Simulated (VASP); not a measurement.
Ga12BO18 (a cell with a defect): single point with PBE

Ga12BO18 (a cell with a defect):

```
Ga O B
1.0
     0.00000    9.24966    0.00000
    -1.39772    0.00000    5.70858
     6.22798   -1.54161    0.00673
Ga O B
12 18 1
Cartesian
  3.2102 0.0135 3.9710
  1.5822 1.6903 1.8683
  4.8012 1.4415 1.1371
  -0.1150 0.0087 4.2083
  3.3671 3.1666 3.8447
  1.4794 4.6274 1.7513
  4.8485 4.6370 1.1006
  0.0124 3.1013 4.5206
  3.3302 6.1020 3.8047
  1.4763 7.6240 1.8408
  4.7917 7.8289 1.1444
  0.0650 6.1576 4.5256
  -1.0365 1.5812 4.2035
  5.9971 0.0058 1.4596
  3.4384 1.5923 2.4973
  1.3395 -0.0031 3.0041
  1.9799 -0.0618 0.3282
  3.0158 1.7558 5.0302
  -0.9384 4.6498 4.2146
  5.7882 3.0560 1.4383
  3.4682 4.6299 2.4168
  1.3656 3.1533 3.2048
  1.9332 3.1151 0.5861
  2.9581 4.6430 5.0273
  -0.9546 7.6543 4.1434
  5.8180 6.2184 1.4102
  3.4312 7.6705 2.5133
  1.3549 6.1395 3.1661
  1.8751 6.1795 0.6126
  3.0148 7.4935 5.0348
  1.9320 9.2047 5.8721
```

```json
{
 "Program": "VASP 6.6.1",
 "Task": "single point",
 "Functional": "PBE",
 "Potentials or basis": "VASP PAW PBE potentials, release 64 (Ga_d, O, B)",
 "Cutoff": "520 eV",
 "k mesh": "1 × 1 × 1, shifted",
 "Occupations": "fermi-dirac, width 0.01 eV",
 "Spin": "collinear spin",
 "Fixed moment": "1 μB"
}
```

* Pressure: 6.8 GPa
* Largest force: 0.141 eV/Å
* Net moment: 1.00 μB per cell
* Site moments: Ga +0.10, +0.02, +0.01, +0.00 (each value once); O +0.00, +0.01, +0.04, +0.09 (each value once); B +0.23 μB
* Valence electrons inside the program's atomic spheres: Ga 11.50, 11.65, 11.74, 11.81, 11.58, 11.76, 11.80, 11.67, 11.85 (each value once); O 5.07, 5.08, 5.04, 5.05, 5.14, 5.09, 5.06, 5.03 (each value once); B 1.90

Forces on the atoms (eV/Å):
```
Ga  -0.006 -0.013 -0.010
Ga  -0.006 -0.027 -0.016
Ga  -0.006 -0.032  0.005
Ga  -0.009 -0.013 -0.011
Ga   0.003 -0.002 -0.002
Ga   0.000  0.001  0.009
Ga  -0.004 -0.003  0.010
Ga   0.004  0.006 -0.009
Ga   0.004 -0.005  0.004
Ga  -0.008  0.035 -0.027
Ga  -0.006  0.001  0.008
Ga   0.011  0.011 -0.007
O   -0.014  0.006 -0.006
O    0.022 -0.009  0.005
O    0.015  0.000  0.011
O    0.004  0.006  0.007
O   -0.128 -0.021  0.054
O   -0.010  0.001 -0.014
O   -0.016 -0.011 -0.016
O    0.003  0.001  0.007
O    0.009  0.002 -0.012
O   -0.008  0.008  0.015
O    0.025 -0.005 -0.012
O   -0.025  0.005  0.004
O   -0.013  0.009 -0.003
O    0.002  0.006  0.009
O    0.014  0.008 -0.004
O   -0.005 -0.010  0.008
O    0.028 -0.002  0.002
O   -0.020  0.025 -0.003
B    0.139  0.021 -0.007
```

Stress tensor (GPa, compression positive):
```
5.65 0.46 0.82
0.46 6.70 0.18
0.82 0.18 8.00
```

It took 8.1 min on 1 thread of Oxide Virtual Turin-like Processor, on a shared host, peak memory 0.5 GiB.

Caveat: the k points lie up to 1.10 Å⁻¹ apart, too coarse for converged energies, forces and pressures; the total moment is fixed, so each spin has its own Fermi level and the state may be an excited one.
